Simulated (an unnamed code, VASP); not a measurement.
Two plane-wave programs on HfB2

Contents of POSCAR:

```
HfB2
1.0
    3.1132700000      0.0117400000      0.0271500000
   -1.5464600000      2.7531700000     -0.0135300000
    0.0300800000      0.0000600000      3.4456400000
Hf B
1 2
Direct
    0.0136900000      0.0382300000      0.0214300000
    0.3287612060      0.6857599775      0.4958390242
    0.6644900000      0.3069900000      0.4705400000
```

File INCAR.step1:

```
ALGO = Normal
EDIFF = 1E-4
ENCUT = 520
GGA = PE
ISMEAR = -1
LASPH = True
LCHARG = False
LREAL = False
LWAVE = True
NBANDS = 15
NELM = 80
PREC = Accurate
SIGMA = 0.1
```

File INCAR.step2:

```
ALGO = Normal
EDIFF = 1E-7
ENCUT = 520
ISIF = 2
ISMEAR = -1
ISTART = 1
LASPH = True
LCHARG = False
LMIXTAU = True
LREAL = False
LWAVE = False
METAGGA = R2SCAN
NBANDS = 15
NELM = 80
PREC = Accurate
SIGMA = 0.1
```

KPOINTS

```
k-points
0
Gamma
  7 7 6
```

Input for the unnamed code:

```yaml
crystal:
  lattice:
    - [3.11327, 0.01174, 0.02715]
    - [-1.54646, 2.75317, -0.01353]
    - [0.03008, 6.0e-05, 3.44564]
  atoms:
    - { symbol: Hf, position: [0.01369, 0.03823, 0.02143] }
    - { symbol: B, position: [0.3287612060250761, 0.6857599775167577, 0.49583902423126647] }
    - { symbol: B, position: [0.66449, 0.30699, 0.47054] }
basis:
  ecutwfc: 650.0
  xc_grid: 2
kpoints:
  mp_grid:
    grid: [7, 7, 6]
hamiltonian:
  xc: r2scan
scf:
  convergence:
    dr2_threshold: 1.0e-09
  occupations:
    method: fermi_dirac
    width: 0.1
output:
  forces: true
  stress: true
```

Alike in both runs: task single point; functional r2SCAN; k mesh 7 × 7 × 6; occupations fermi-dirac, width 0.1 eV; no spin polarisation.

|  | VASP | unnamed code |
| --- | --- | --- |
| version | VASP 6.6.1 | unnamed code |
| potentials or method | VASP PAW PBE potentials, release 64 (Hf_pv, B), cutoff 520 eV | plane waves, PAW |
| valence electrons in the cell | 16 | 32 |

The unnamed code gave:

```
pressure (GPa)                                                : 5.4
traceless stress, the component that is largest in VASP (GPa) : -9.39
rms of the force components (eV/Å)                            : 1.467
```

Question: What did VASP give for the same quantities?

Answer: Pressure (GPa): 4.9; traceless stress, the component that is largest in VASP (GPa): -9.46; rms of the force components (eV/Å): 1.473.

VASP's potentials were made for PBE, not for r2SCAN. Atom by atom the forces differ by 0.009 eV/Å (rms over components). The functional is the same, so the differences come from potentials, cutoffs and numerics. VASP's potentials hold 16 valence electrons a cell and the unnamed code's 32, so a difference there can come from the potentials and not from the codes. The unnamed code's warnings: stress scf threshold loose.

Spin-orbit coupling is off throughout.
